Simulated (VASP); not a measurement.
Here is a VASP 6.6.1 calculation.

The input INCAR:

```
PREC     = Accurate       # precision mode
ENCUT    = 520            # plane-wave cutoff, eV
EDIFF    = 1E-6           # SCF threshold, eV
ISMEAR   = -1             # smearing method
SIGMA    = 0.1            # smearing width, eV
LREAL    = False          # projectors in reciprocal space
LASPH    = True           # aspherical terms in the spheres
NELM     = 80             # most SCF steps
ALGO     = Normal         # electronic algorithm
ISIF     = 2              # what is computed and relaxed
LWAVE    = False          # write WAVECAR
LCHARG   = False          # write CHGCAR
GGA      = B5             # functional
ALDAX    = 1.0          
AGGAX    = 1.0          
AGGAC    = 1.0          
ALDAC    = 0.0          
NBANDS   = 10             # bands
```

The input KPOINTS:

```
Automatic mesh
0
Gamma
  17 17 17
```

The input POSCAR:

```
Fe
1.0
    0.0000000000      1.6755394198      1.6755394198
    1.6755394198      0.0000000000      1.6755394198
    1.6755394198      1.6755394198      0.0000000000
Fe
1
Direct
    0.0000000000      0.0000000000      0.0000000000
```

Potentials or basis: VASP PAW PBE potentials, release 64 (Fe).

The run is started by

```console
$ cat potpaw_PBE.64/Fe/POTCAR > POTCAR
$ mpirun -np 1 vasp_std > vasp.out
```

**Question.** What does it give for the pressure?

**Answer.** 43.4 GPa.

**Question.** What does it give for the band gap on the k mesh?

**Answer.** Zero (band 4 reaches 9.70 eV, above the bottom of band 5 at 7.43 eV).

Caveat: the PAW data sets were made with another functional, which shifts forces and pressure a little; the run has no spin polarisation. Spin polarisation is off, so any magnetic state and its effect on volume and gap are missing.

Cost: the BLYP single point behind this took 20 s of wall time on one MPI rank of AMD EPYC 7R43 (Zen 3). The host was shared with other jobs, which can slow a run.
